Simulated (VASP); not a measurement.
Here is a VASP 6.6.1 calculation.

INCAR

```
SYSTEM = CaCuH2
PREC     = Accurate       ! precision mode
ENCUT    = 520            ! plane-wave cutoff, eV
EDIFF    = 1E-6           ! SCF threshold, eV
ISMEAR   = -1             ! smearing method
SIGMA    = 0.05           ! smearing width, eV
LREAL    = .False.        ! projectors in reciprocal space
LASPH    = .True.         ! aspherical terms in the spheres
NELM     = 80             ! most SCF steps
ALGO     = Normal         ! electronic algorithm
ISIF     = 2              ! what is computed and relaxed
LWAVE    = .False.        ! write WAVECAR
LCHARG   = .False.        ! write CHGCAR
GGA      = PE             ! functional
NBANDS   = 20             ! bands
```

The input KPOINTS:

```
Automatic mesh
0
Gamma
  6 6 6
  0 0 0
```

File POSCAR:

```
CaCuH2
1.0
    1.9452415840      1.1230874188      4.3573795704
   -1.9452415840      1.1230874188      4.3573795704
    0.0000000000     -2.2461698376      4.3573808591
Ca Cu H
1 1 2
Direct
    0.5000000000      0.5000000000      0.5000000000
    0.0000000000      0.0000000000      0.0000000000
    0.8817615330      0.8817615330      0.8817615330
    0.1182384670      0.1182384670      0.1182384670
```

Potentials or basis: VASP PAW PBE potentials, release 64 (Ca_sv, Cu, H).

Run with:

```sh
$ cat potpaw_PBE.64/Ca_sv/POTCAR potpaw_PBE.64/Cu/POTCAR potpaw_PBE.64/H/POTCAR > POTCAR
$ mpirun -np 1 vasp_std > vasp.out
```

Problem. Estimate the largest force.

Solution. 0.035 eV/Å.

Problem. Estimate the band gap on the k mesh.

Solution. Zero (an odd number of electrons rules out a gap without spin polarisation).

Problem. What does it give for the pressure?

Solution. 0.2 GPa.

Stress tensor (GPa, compression positive):
```
0.10 0.00 0.00
0.00 0.10 0.00
0.00 0.00 0.26
```

Caveat: an odd number of electrons without spin polarisation forces a metal; a magnetic or distorted state may lie lower.

Timing: the PBE single point behind this (4 atoms in its input) took 67 s (wall time) on one MPI rank of Intel Xeon (Emerald Rapids). The host was shared, so the time is rough.
